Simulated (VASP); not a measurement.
# Si16N (a cell with a defect) in VASP: single point with PBE

Aim: the single point of Si16N (a cell with a defect) with PBE.

Everything below comes from runs of VASP 6.6.1. Logs are shortened: lines on timing, memory, paths and dates and some standing lists are left out, and cuts for length are marked.

### Step 1. The cell of the first run

The cell holds a defect, 17 atoms: a = 7.679 Å, b = 7.679 Å, c = 7.679 Å, α = 60.00°, β = 60.00°, γ = 60.00°.

### Step 2. Single point, PBE, collinear spin, ferromagnetic start

INCAR

```
SYSTEM = Si16N
ALGO = Normal ; EDIFF = 1E-6
ENCUT = 520 ; GGA = PE
ISIF = 2 ; ISMEAR = -1
ISPIN = 2 ; LASPH = .True.
LCHARG = .True. ; LELF = .True.
LORBIT = 11 ; LREAL = Auto
LVHAR = .True. ; LWAVE = .False.
MAGMOM = 0 0 0 0 0 0 0 0 0 0 0 0 0 0 0 0 1 ; NBANDS = 52
NELM = 150 ; PREC = Accurate
SIGMA = 0.05
```

KPOINTS

```
k-points
0
Gamma
  2 2 2
  0 0 0
```

POSCAR

```
Si16N
1.0
    0.0000000000      5.4300000000      5.4300000000
    5.4300000000      0.0000000000      5.4300000000
    5.4300000000      5.4300000000      0.0000000000
Si N
16 1
Direct
   -0.0811970534     -0.0313812155      0.0031860037
    0.0481675875      0.1365469613      0.1066206262
    0.0516758748     -0.0559300184      0.4427808471
    0.1235543278      0.0570534070      0.6284530387
    0.0487016575      0.4936924494     -0.1022191529
    0.0877992634      0.5729926335      0.1208379374
   -0.0296961326      0.4504880295      0.5465285451
    0.1846777164      0.5955432781      0.5264088398
    0.4090791897      0.1357090239     -0.0364272560
    0.5359576427      0.2240791897      0.1316298343
    0.4837108656     -0.0290883978      0.4937845304
    0.6702025783      0.0494290976      0.5913443831
    0.4494198895      0.6101933702     -0.0536003683
    0.6767587477      0.6687476980      0.0137569061
    0.5468784530      0.4534530387      0.4273572744
    0.6129650092      0.6071823204      0.5646777164
    0.6560865562      0.9430294659      0.8943554328
```

Potentials or basis: VASP PAW PBE potentials, release 64 (Si, N).

Started as:

```bash
$ cat potpaw_PBE.64/Si/POTCAR potpaw_PBE.64/N/POTCAR > POTCAR
$ mpirun -np 1 vasp_std > vasp.out
```

OUTCAR:

```text
SYSTEM = Si16N
   EDIFF = 1E-6
   ENCUT = 520
   GGA = PE
   ISIF = 2
   ISMEAR = -1
   ISPIN = 2
   LASPH = .True.
   LORBIT = 11
   LREAL = Auto
   NELM = 150
   PREC = Accurate

 ion  position               nearest neighbor table
   1  0.919  0.969  0.003-   4 2.41   6 2.49   2 2.52  10 2.59
   2  0.048  0.137  0.107-   3 2.25   5 2.39   9 2.42   1 2.52
   3  0.052  0.944  0.443-   8 2.20   2 2.25   4 2.37  12 2.40
   4  0.124  0.057  0.628-  11 2.27   3 2.37   1 2.41   7 2.49
   5  0.049  0.494  0.898-   6 2.27   8 2.33  14 2.36   2 2.39   9 2.81
   6  0.088  0.573  0.121-   5 2.27   1 2.49  13 2.51   7 2.69  10 3.14
   7  0.970  0.450  0.547-   8 2.32  16 2.34   4 2.49   6 2.69
   8  0.185  0.596  0.526-   3 2.20  15 2.28   7 2.32   5 2.33
   9  0.409  0.136  0.964-  17 1.74   2 2.42  10 2.42  12 2.73   5 2.81  14 3.04
  10  0.536  0.224  0.132-   9 2.42  11 2.44  13 2.45   1 2.59   6 3.14
  11  0.484  0.971  0.494-   4 2.27  16 2.31  12 2.32  10 2.44
  12  0.670  0.049  0.591-  17 2.01  11 2.32   3 2.40  15 2.54   9 2.73  14 3.10
  13  0.449  0.610  0.946-  14 2.33  10 2.45   6 2.51  16 2.55
  14  0.677  0.669  0.014-  17 1.78  13 2.33   5 2.36  15 2.65   9 3.04  12 3.10
  15  0.547  0.453  0.427-  16 2.27   8 2.28  12 2.54  14 2.65
  16  0.613  0.607  0.565-  15 2.27  11 2.31   7 2.34  13 2.55
  17  0.656  0.943  0.894-   9 1.74  14 1.78  12 2.01

  LATTYP: Found a face centered cubic cell.
 ALAT       =    10.8600000000

  Lattice vectors:

 A1 = (   0.0000000000,   5.4300000000,   5.4300000000)
 A2 = (   5.4300000000,   0.0000000000,   5.4300000000)
 A3 = (   5.4300000000,   5.4300000000,   0.0000000000)

Analysis of symmetry for initial positions (statically):
=====================================================================
 Subroutine PRICEL returns:
 Original cell was already a primitive cell.

 Routine SETGRP: Setting up the symmetry group for a
 face centered cubic supercell.

 Subroutine GETGRP returns: Found  1 space group operations
 (whereof  1 operations were pure point group operations)
 out of a pool of 48 trial point group operations.

The static configuration has the point symmetry C_1 .

Analysis of symmetry for dynamics (positions and initial velocities):
=====================================================================
 Subroutine PRICEL returns:
 Original cell was already a primitive cell.

 Routine SETGRP: Setting up the symmetry group for a
 face centered cubic supercell.

 Subroutine GETGRP returns: Found  1 space group operations
 (whereof  1 operations were pure point group operations)
 out of a pool of 48 trial point group operations.

The dynamic configuration has the point symmetry C_1 .

Analysis of structural, dynamic, and magnetic symmetry:
=====================================================================
 Subroutine PRICEL returns:
 Original cell was already a primitive cell.

 Routine SETGRP: Setting up the symmetry group for a
 face centered cubic supercell.

 Subroutine GETGRP returns: Found  1 space group operations
 (whereof  1 operations were pure point group operations)
 out of a pool of 48 trial point group operations.

The overall configuration has the point symmetry C_1 .

 Subroutine INISYM returns: Found  1 space group operations
 (whereof  1 operations are pure point group operations),
 and found     1 'primitive' translations

----------------------------------------------------------------------------------------

                                     Primitive cell

  volume of cell :     320.2060

  direct lattice vectors                    reciprocal lattice vectors
     0.000000000  5.430000000  5.430000000    -0.092081031  0.092081031  0.092081031
     5.430000000  0.000000000  5.430000000     0.092081031 -0.092081031  0.092081031
     5.430000000  5.430000000  0.000000000     0.092081031  0.092081031 -0.092081031

  length of vectors
     7.679179644  7.679179644  7.679179644     0.159489025  0.159489025  0.159489025

  position of ions in fractional coordinates (direct lattice)
     0.918802947  0.968618785  0.003186004
     0.048167587  0.136546961  0.106620626
     0.051675875  0.944069982  0.442780847
     0.123554328  0.057053407  0.628453039
     0.048701657  0.493692449  0.897780847
     0.087799263  0.572992634  0.120837937
[... 74 lines left out ...]
   NGX,Y,Z   is equivalent  to a cutoff of  12.99, 12.99, 12.99 a.u.
   NGXF,Y,Z  is equivalent  to a cutoff of  25.98, 25.98, 25.98 a.u.
 SYSTEM =  Si16N
   PREC   = accura    normal or accurate (medium, high low for compatibility)
   ISTART =      0    job   : 0-new  1-cont  2-samecut
   ICHARG =      2    charge: 1-file 2-atom 10-const
   ISPIN  =      2    spin polarized calculation?
   LNONCOLLINEAR =      F non collinear calculations
   LSORBIT =      F    spin-orbit coupling
   LASPH  =      T    aspherical Exc in radial PAW
   ENCUT  =  520.0 eV  38.22 Ry    6.18 a.u.  14.28 14.28 14.28*2*pi/ulx,y,z
   NELM   =    150;   NELMIN=  2; NELMDL= -5     # of ELM steps
   EDIFF  = 0.1E-05   stopping-criterion for ELM
   LREAL  =      T    real-space projection
   EDIFFG = 0.1E-04   stopping-criterion for IOM
   NSW    =      0    number of steps for IOM
   IBRION =     -1    ionic relax: 0-MD 1-quasi-New 2-CG
   NFREE  =      0    steps in history (QN), initial steepest desc. (CG)
   ISIF   =      2    stress and relaxation
   ISYM   =      2    0-nonsym 1-usesym 2-fastsym
   POTIM  = 0.5000    time-step for ionic-motion
   TEBEG  =    0.0;   TEEND  =   0.0 temperature during run
   PSTRESS=    0.0 pullay stress
   NELECT =      69.0000    total number of electrons
   NUPDOWN=      -1.0000    fix difference up-down
   EMIN   =  10.00;   EMAX   =-10.00  energy-range for DOS
   EFERMI =   0.00;   METHOD = LEGACY
   ISMEAR =    -1;   SIGMA  =   0.05  broadening in eV -4-tet -1-fermi 0-gaus
   EFERMI_NEDOS =   21; number of points for ismear=-14 and -15
   IALGO  =     38    algorithm
   IMIX   =      4    mixing-type and parameters
     AMIX     =   0.40;   BMIX     =  1.00
     AMIX_MAG =   1.60;   BMIX_MAG =  1.00
  volume/ion in A,a.u.               =      18.84       127.11
  Fermi-wavevector in a.u.,A,eV,Ry     =   0.981480  1.854728 13.106528  0.963303
  Thomas-Fermi vector in A             =   2.112490
   LORBIT       =     11    0 simple, 1 ext, 2 COOP (PROOUT), +10 PAW based schemes
   GGA     = PE    functional components
   LHFCALC =     F    Hartree Fock is set to
   AEXX    =    0.0000 exact exchange contribution
   IVDW    =     0    specifies the selected vdW correction
   LEPSILON=     F    determine dielectric tensor
   LRPA    =     F    only Hartree local field effects (RPA)
 spin polarized calculation
  energy-cutoff  :      520.00
  volume of cell :      320.21
 maximum number of plane-waves:      8646
 NGX is ok and might be reduce to    60

 number of electron      69.0000000 magnetization      -0.0002656

 number of electron      69.0000000 magnetization       0.0000156

 Free energy of the ion-electron system (eV)
  ---------------------------------------------------
  ext. energy  EPLUGINS =         0.00000000
  ---------------------------------------------------
  free energy    TOTEN  =       -89.28832884 eV

  energy without entropy =      -89.26408517  energy(sigma->0) =      -89.27620701

 E-fermi :   6.1826     XC(G=0):  -9.6555

 val. band max:        6.1501458358   @ k =   0.5000   0.0000   0.0000
 cond. band min:       6.2155929842   @ k =   0.0000   0.5000   0.0000
 fundamental gap:      0.0654471483
 Fermi energy:         6.1825576436

 spin component 1

 k-point     1 :       0.0000    0.0000    0.0000
  band No.  band energies     occupation
      1     -10.2708      1.00000
      2      -5.7337      1.00000
      3      -3.9214      1.00000
      4      -3.7066      1.00000
      5      -3.5725      1.00000
      6      -3.0141      1.00000
[... 381 lines left out ...]
     45       9.5631      0.00000
     46       9.6963      0.00000
 Fermi energy:         6.1825576436

 spin component 2

 k-point     1 :       0.0000    0.0000    0.0000
  band No.  band energies     occupation
      1     -10.2708      1.00000
      2      -5.7337      1.00000
      3      -3.9214      1.00000
      4      -3.7066      1.00000
      5      -3.5725      1.00000
      6      -3.0141      1.00000
[... 381 lines left out ...]
     45       9.5631      0.00000
     46       9.6963      0.00000
 [bands above 46 left out]

------------------------ aborting loop because EDIFF is reached ----------------------------------------

  FORCE on cell =-STRESS in cart. coord.  units (eV):
  Direction    XX          YY          ZZ          XY          YZ          ZX
  --------------------------------------------------------------------------------------
  -------------------------------------------------------------------------------------
  Total        2.3717990     -1.9924042     -1.0739437     -0.3761306      3.7543249      2.2602596
  in kB       11.8674929     -9.9691594     -5.3735663     -1.8820007     18.7850759     11.3093964
  external PRESSURE =      -1.1584109 kB  Pullay stress =       0.0000000 kB

 VOLUME and BASIS-vectors are now :
 -----------------------------------------------------------------------------
  energy-cutoff  :      520.00
  volume of cell :      320.21
      direct lattice vectors                 reciprocal lattice vectors
     0.000000000  5.430000000  5.430000000    -0.092081031  0.092081031  0.092081031
     5.430000000  0.000000000  5.430000000     0.092081031 -0.092081031  0.092081031
     5.430000000  5.430000000  0.000000000     0.092081031  0.092081031 -0.092081031

 POSITION                                       TOTAL-FORCE (eV/Angst)
 -----------------------------------------------------------------------------------
      5.27690      5.00640     10.24870         0.490210      0.086770      0.314049
      1.32040      0.84050      1.00300        -1.735154     -0.834569      0.528457
      7.53060      2.68490      5.40690         1.953222     -0.606655      0.521911
      3.72230      4.08340      0.98070         1.526039     -0.635891     -0.255927
      7.55570      5.13940      2.94520        -0.039423      0.027615     -1.020927
      3.76750      1.13290      3.58810         1.883286      0.832954      1.235014
[... 9 lines left out ...]
      6.36320      6.39460      6.62540         1.372654      1.303975      0.081281
      9.97700      8.41890      8.68320        -1.209960     -0.996212     -0.359664
 -----------------------------------------------------------------------------------
    total drift:                                0.003324     -0.005970     -0.001811

  FREE ENERGIE OF THE ION-ELECTRON SYSTEM (eV)
  ---------------------------------------------------
  free  energy   TOTEN  =       -89.2883288393 eV

  energy  without entropy=      -89.2640851723  energy(sigma->0) =      -89.27620701

 total charge

# of ion       s       p       d       tot
------------------------------------------
    1        0.777   0.791   0.000   1.568
    2        0.772   0.896   0.000   1.667
    3        0.755   0.973   0.000   1.727
    4        0.754   0.910   0.000   1.663
    5        0.754   0.935   0.000   1.689
    6        0.775   0.826   0.000   1.601
[... 9 lines left out ...]
   16        0.757   0.916   0.000   1.673
   17        1.276   2.494   0.000   3.770
--------------------------------------------------
tot         13.516  16.608   0.000  30.125

 magnetization (x)

# of ion       s       p       d       tot
------------------------------------------
    1       -0.000  -0.000   0.000  -0.000
    2        0.000   0.000   0.000   0.000
    3       -0.000  -0.000   0.000  -0.000
    4        0.000  -0.000   0.000  -0.000
    5        0.000  -0.000   0.000   0.000
    6        0.000   0.000   0.000   0.000
[... 9 lines left out ...]
   16        0.000   0.000   0.000   0.000
   17       -0.000  -0.000   0.000  -0.000
--------------------------------------------------
tot          0.000  -0.000   0.000  -0.000
```

It took 13 min on 1 thread of Intel Xeon Platinum 8259CL at 2.50GHz (Skylake/Cascade Lake), shared host; peak memory 0.71 GiB.

Results:

| Quantity | Value |
| --- | --- |
| Free energy | -89.2883 eV |
| Pressure | -0.1 GPa |
| Largest force | 2.401 eV/Å |
| Net moment | 0.00 μB per cell |
| Valence electrons inside the program's atomic spheres | Si 1.57, 1.67, 1.73, 1.66, 1.69, 1.60, 1.63, 1.74, 1.62, 1.59, 1.65 (each value once); N 3.77 |

Forces on the atoms (eV/Å):
```
Si   0.490  0.087  0.314
Si  -1.735 -0.835  0.528
Si   1.953 -0.607  0.522
Si   1.526 -0.636 -0.256
Si  -0.039  0.028 -1.021
Si   1.883  0.833  1.235
Si  -2.150 -0.823  0.138
Si  -0.545  0.501 -1.270
Si   0.643  0.059 -0.078
Si  -0.792  0.192  0.195
Si  -0.273 -0.297  0.611
Si   1.335  0.954  0.632
Si  -1.078 -0.332 -1.044
Si   0.239  0.465 -0.501
Si  -1.618  0.102  0.273
Si   1.373  1.304  0.081
N   -1.210 -0.996 -0.360
```

Caveat: the k points lie up to 0.50 Å⁻¹ apart; the atoms stand as in a frame of molecular dynamics.
